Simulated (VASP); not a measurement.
# Rh (P6_3/mmc) in VASP: single point with LDA

Aim: the single point of Rh with LDA.

Everything below comes from runs of VASP 6.6.1. Logs are shortened: lines on timing, memory, paths and dates and some standing lists are left out, and cuts for length are marked.

## Step 1: The cell of the first run

The structure is hexagonal, space group P6_3/mmc (No. 194). Conventional cell: a = 2.731 Å, b = 2.731 Å, c = 4.428 Å, α = 90.00°, β = 90.00°, γ = 120.00°. Within 3.6 Å of Rh (site symmetry -6m2) lie 12 Rh at 2.72 to 2.73 Å.

This isn't the form of Rh at room conditions, which is fcc.

## Step 2: Single point, LDA

The input, INCAR:

```
SYSTEM = Rh
ALGO = Normal ; EDIFF = 1E-6
ENCUT = 500 ; GGA_COMPAT = .False.
ISIF = 2 ; ISMEAR = 0
LASPH = .True. ; LCHARG = .False.
LREAL = .False. ; LWAVE = .False.
NBANDS = 22 ; NELM = 120
PREC = Accurate ; SIGMA = 0.15
```

The input, KPOINTS:

```
k-points
0
Gamma
  12 12 6
  0 0 0
```

The input, POSCAR:

```
Rh
1.0
    2.7309790422      0.0000000000      0.0000000000
   -1.3654895211      2.3650972278      0.0000000000
    0.0000000000      0.0000000000      4.4284890000
Rh
2
Direct
    0.6666666667      0.3333333333      0.7500000000
    0.3333333333      0.6666666667      0.2500000000
```

Potentials or basis: VASP PAW LDA potentials, release 64 (Rh_pv).

Run with:

```sh
cat potpaw_LDA.64/Rh_pv/POTCAR > POTCAR
mpirun -np 1 vasp_std > vasp.out
```

OUTCAR:

```text
SYSTEM = Rh
   EDIFF = 1E-6
   ENCUT = 500
   ISIF = 2
   ISMEAR = 0
   LASPH = .True.
   LREAL = .False.
   NELM = 120
   PREC = Accurate

 ion  position               nearest neighbor table
   1  0.667  0.333  0.750-   2 2.72   2 2.72   2 2.72   2 2.72   2 2.72   2 2.72
   2  0.333  0.667  0.250-   1 2.72   1 2.72   1 2.72   1 2.72   1 2.72   1 2.72

  LATTYP: Found a hexagonal cell.
 ALAT       =     2.7309790422
 C/A-ratio  =     1.6215756077

  Lattice vectors:

 A1 = (   2.7309790422,   0.0000000000,   0.0000000000)
 A2 = (  -1.3654895211,   2.3650972278,   0.0000000000)
 A3 = (   0.0000000000,   0.0000000000,   4.4284890000)

Analysis of symmetry for initial positions (statically):
=====================================================================
 Subroutine PRICEL returns:
 Original cell was already a primitive cell.

 Routine SETGRP: Setting up the symmetry group for a
 hexagonal supercell.

 Subroutine GETGRP returns: Found 24 space group operations
 (whereof 12 operations were pure point group operations)
 out of a pool of 24 trial point group operations.

The static configuration has the point symmetry D_3d.
 The point group associated with its full space group is D_6h.

Analysis of symmetry for dynamics (positions and initial velocities):
=====================================================================
 Subroutine PRICEL returns:
 Original cell was already a primitive cell.

 Routine SETGRP: Setting up the symmetry group for a
 hexagonal supercell.

 Subroutine GETGRP returns: Found 24 space group operations
 (whereof 12 operations were pure point group operations)
 out of a pool of 24 trial point group operations.

The dynamic configuration has the point symmetry D_3d.
 The point group associated with its full space group is D_6h.

 Subroutine INISYM returns: Found 24 space group operations
 (whereof 12 operations are pure point group operations),
 and found     1 'primitive' translations

----------------------------------------------------------------------------------------

                                     Primitive cell

  volume of cell :      28.6037

  direct lattice vectors                    reciprocal lattice vectors
     2.730979042  0.000000000  0.000000000     0.366169049  0.211407799  0.000000000
    -1.365489521  2.365097228  0.000000000     0.000000000  0.422815599  0.000000000
     0.000000000  0.000000000  4.428489000     0.000000000  0.000000000  0.225810655

  length of vectors
     2.730979042  2.730979042  4.428489000     0.422815599  0.422815599  0.225810655

  position of ions in fractional coordinates (direct lattice)
     0.666666667  0.333333333  0.750000000
     0.333333333  0.666666667  0.250000000

  ion indices of the primitive-cell ions
   primitive index   ion index
                 1           1
                 2           2

----------------------------------------------------------------------------------------

 KPOINTS: k-points

Automatic generation of k-mesh.
 Grid dimensions read from file:
 generate k-points for:   12   12    6

 Generating k-lattice:

  Cartesian coordinates                     Fractional coordinates (reciprocal lattice)
     0.030514087  0.017617317  0.000000000     0.083333333  0.000000000  0.000000000
     0.000000000  0.035234633  0.000000000     0.000000000  0.083333333  0.000000000
     0.000000000  0.000000000  0.037635109     0.000000000  0.000000000  0.166666667

  Length of vectors
     0.035234633  0.035234633  0.037635109

  Shift w.r.t. Gamma in fractional coordinates (k-lattice)
     0.000000000  0.000000000  0.000000000

 Subroutine IBZKPT returns following result:
 ===========================================

 Found     76 irreducible k-points:

 Following reciprocal coordinates:
            Coordinates               Weight
  0.000000  0.000000  0.000000      1.000000
  0.083333 -0.000000  0.000000      6.000000
  0.166667 -0.000000  0.000000      6.000000
  0.250000 -0.000000  0.000000      6.000000
  0.333333 -0.000000  0.000000      6.000000
  0.416667  0.000000  0.000000      6.000000
[... 16 lines left out ...]
  0.250000 -0.000000  0.166667     12.000000
  0.333333 -0.000000  0.166667     12.000000
 [... further k-points ...]
   k-points           NKPTS =     76   k-points in BZ     NKDIM =     76   number of bands    NBANDS=     22
   number of dos      NEDOS =    301   number of ions     NIONS =      2
   total plane-waves  NPLWV =  12800
   dimension x,y,z NGX =    20 NGY =   20 NGZ =   32
   dimension x,y,z NGXF=    40 NGYF=   40 NGZF=   64
   ions per type =               2
   NGX,Y,Z   is equivalent  to a cutoff of  12.17, 12.17, 12.01 a.u.
   NGXF,Y,Z  is equivalent  to a cutoff of  24.35, 24.35, 24.03 a.u.
 SYSTEM =  Rh
   PREC   = accura    normal or accurate (medium, high low for compatibility)
   ISTART =      0    job   : 0-new  1-cont  2-samecut
   ICHARG =      2    charge: 1-file 2-atom 10-const
   ISPIN  =      1    spin polarized calculation?
   LNONCOLLINEAR =      F non collinear calculations
   LSORBIT =      F    spin-orbit coupling
   LASPH  =      T    aspherical Exc in radial PAW
   ENCUT  =  500.0 eV  36.75 Ry    6.06 a.u.   4.98  4.98  8.07*2*pi/ulx,y,z
   NELM   =    120;   NELMIN=  2; NELMDL= -5     # of ELM steps
   EDIFF  = 0.1E-05   stopping-criterion for ELM
   LREAL  =      F    real-space projection
   EDIFFG = 0.1E-04   stopping-criterion for IOM
   NSW    =      0    number of steps for IOM
   IBRION =     -1    ionic relax: 0-MD 1-quasi-New 2-CG
   NFREE  =      0    steps in history (QN), initial steepest desc. (CG)
   ISIF   =      2    stress and relaxation
   ISYM   =      2    0-nonsym 1-usesym 2-fastsym
   POTIM  = 0.5000    time-step for ionic-motion
   TEBEG  =    0.0;   TEEND  =   0.0 temperature during run
   PSTRESS=    0.0 pullay stress
   NELECT =      30.0000    total number of electrons
   NUPDOWN=      -1.0000    fix difference up-down
   EMIN   =  10.00;   EMAX   =-10.00  energy-range for DOS
   EFERMI =   0.00;   METHOD = LEGACY
   ISMEAR =     0;   SIGMA  =   0.15  broadening in eV -4-tet -1-fermi 0-gaus
   EFERMI_NEDOS =   21; number of points for ismear=-14 and -15
   IALGO  =     38    algorithm
   IMIX   =      4    mixing-type and parameters
     AMIX     =   0.40;   BMIX     =  1.00
     AMIX_MAG =   1.60;   BMIX_MAG =  1.00
  volume/ion in A,a.u.               =      14.30        96.51
  Fermi-wavevector in a.u.,A,eV,Ry     =   1.663314  3.143208 37.642066  2.766614
  Thomas-Fermi vector in A             =   2.750053
   LORBIT       =      0    0 simple, 1 ext, 2 COOP (PROOUT), +10 PAW based schemes
   GGA     = CA    functional components
   LHFCALC =     F    Hartree Fock is set to
   AEXX    =    0.0000 exact exchange contribution
   IVDW    =     0    specifies the selected vdW correction
   LEPSILON=     F    determine dielectric tensor
   LRPA    =     F    only Hartree local field effects (RPA)
 non-spin polarized calculation
 Gauss-broadening in eV      SIGMA  =   0.15
  energy-cutoff  :      500.00
  volume of cell :       28.60
 maximum number of plane-waves:       756
 NGX is ok and might be reduce to    20

 number of electron      30.0000011 magnetization

 Free energy of the ion-electron system (eV)
  ---------------------------------------------------
  ext. energy  EPLUGINS =         0.00000000
  ---------------------------------------------------
  free energy    TOTEN  =       -17.18405927 eV

  energy without entropy =      -17.14426114  energy(sigma->0) =      -17.16416021

 E-fermi :  11.0671     XC(G=0): -14.1008

 val. band max:       11.0531496690   @ k =   0.0833  -0.0000   0.3333
 cond. band min:      11.0693474640   @ k =   0.0833   0.0833   0.3333
 fundamental gap:      0.0161977950
 Fermi energy:        11.0671378916

 k-point     1 :       0.0000    0.0000    0.0000
  band No.  band energies     occupation
      1     -35.7535      2.00000
      2     -35.1829      2.00000
      3     -35.1829      2.00000
      4     -35.0915      2.00000
      5     -35.0885      2.00000
      6     -35.0885      2.00000
[... 14 lines left out ...]
     21      29.0705      0.00000
     22      29.6837      0.00000

 k-point     2 :       0.0833   -0.0000    0.0000
  band No.  band energies     occupation
      1     -35.7392      2.00000
      2     -35.2154      2.00000
      3     -35.1934      2.00000
      4     -35.1222      2.00000
      5     -35.0974      2.00000
      6     -35.0938      2.00000
[... 14 lines left out ...]
     21      29.3374      0.00000
     22      29.7848      0.00000

 k-point     3 :       0.1667   -0.0000    0.0000
  band No.  band energies     occupation
      1     -35.6985      2.00000
      2     -35.3044      2.00000
      3     -35.2215      2.00000
      4     -35.2132      2.00000
      5     -35.1152      2.00000
      6     -35.1088      2.00000
[... 14 lines left out ...]
     21      29.4763      0.00000
     22      29.7409      0.00000

 k-point     4 :       0.2500   -0.0000    0.0000
  band No.  band energies     occupation
      1     -35.6372      2.00000
      2     -35.4263      2.00000
      3     -35.3344      2.00000
      4     -35.2587      2.00000
      5     -35.1450      2.00000
      6     -35.1303      2.00000
[... 14 lines left out ...]
     21      27.6250      0.00000
     22      28.2983      0.00000

 k-point     5 :       0.3333   -0.0000    0.0000
  band No.  band energies     occupation
      1     -35.5653      2.00000
      2     -35.5483      2.00000
      3     -35.4523      2.00000
      4     -35.2948      2.00000
      5     -35.1855      2.00000
      6     -35.1527      2.00000
[... 417 lines left out ...]
 k-point    22 :       0.1667   -0.0000    0.1667
  band No.  band energies     occupation
      1     -35.6661      2.00000
      2     -35.2935      2.00000
      3     -35.2431      2.00000
      4     -35.2140      2.00000
      5     -35.1303      2.00000
      6     -35.1164      2.00000
[... 14 lines left out ...]
     21      28.8800      0.00000
     22      29.3148      0.00000

 k-point    23 :       0.2500   -0.0000    0.1667
  band No.  band energies     occupation
      1     -35.6247      2.00000
      2     -35.4046      2.00000
      3     -35.3589      2.00000
      4     -35.2501      2.00000
      5     -35.1554      2.00000
      6     -35.1390      2.00000
[... 14 lines left out ...]
     21      27.9699      0.00000
     22      28.0197      0.00000

 k-point    24 :       0.3333   -0.0000    0.1667
  band No.  band energies     occupation
      1     -35.6172      2.00000
      2     -35.4955      2.00000
      3     -35.4504      2.00000
      4     -35.2853      2.00000
      5     -35.1880      2.00000
      6     -35.1623      2.00000
[... 14 lines left out ...]
     21      26.2541      0.00000
     22      26.3426      0.00000

 [... further k-points ...]

------------------------ aborting loop because EDIFF is reached ----------------------------------------

  FORCE on cell =-STRESS in cart. coord.  units (eV):
  Direction    XX          YY          ZZ          XY          YZ          ZX
  --------------------------------------------------------------------------------------
  -------------------------------------------------------------------------------------
  Total       -3.3166797     -3.3166797     -3.3646691      0.0000000      0.0000000      0.0000000
  in kB     -185.7766723   -185.7766723   -188.4646939      0.0000000      0.0000000      0.0000000
  external PRESSURE =    -186.6726795 kB  Pullay stress =       0.0000000 kB

 VOLUME and BASIS-vectors are now :
 -----------------------------------------------------------------------------
  energy-cutoff  :      500.00
  volume of cell :       28.60
      direct lattice vectors                 reciprocal lattice vectors
     2.730979042  0.000000000  0.000000000     0.366169049  0.211407799  0.000000000
    -1.365489521  2.365097228  0.000000000     0.000000000  0.422815599  0.000000000
     0.000000000  0.000000000  4.428489000     0.000000000  0.000000000  0.225810655

 POSITION                                       TOTAL-FORCE (eV/Angst)
 -----------------------------------------------------------------------------------
      1.36549      0.78837      3.32137        -0.000000      0.000000      0.000000
     -0.00000      1.57673      1.10712         0.000000      0.000000      0.000000
 -----------------------------------------------------------------------------------
    total drift:                               -0.000000      0.000000     -0.000000

  FREE ENERGIE OF THE ION-ELECTRON SYSTEM (eV)
  ---------------------------------------------------
  free  energy   TOTEN  =       -17.1840592730 eV

  energy  without entropy=      -17.1442611399  energy(sigma->0) =      -17.16416021
```

Run time: 23 s. Hardware: 1 thread of Intel Xeon 8481C, shared host; peak memory 0.15 GiB.

What came out:

```
Free energy            : -17.1841 eV
Pressure               : -18.7 GPa
Band gap on the k mesh : zero (bands 15 and 16 overlap by 2.27 eV)
```

Stress tensor (GPa, compression positive):
```
-18.58   0.00   0.00
  0.00 -18.58   0.00
  0.00   0.00 -18.85
```

Levels at points of the mesh, in eV from the Fermi level:
```tsv
k point	band 13	band 14	band 15	band 16	band 17	band 18
(0.00, 0.00, 0.00)	-2.38	-1.78	-1.78	0.15	0.15	0.72
(0.50, 0.00, 0.00)	-2.03	0.42	0.60	0.71	2.92	4.93
(0.00, 0.00, 0.50)	-2.96	-2.96	-0.40	-0.40	-0.40	-0.40
(0.50, 0.00, 0.50)	-0.27	-0.27	0.60	0.60	2.60	2.60
```

Caveat: the cell stands under tension.
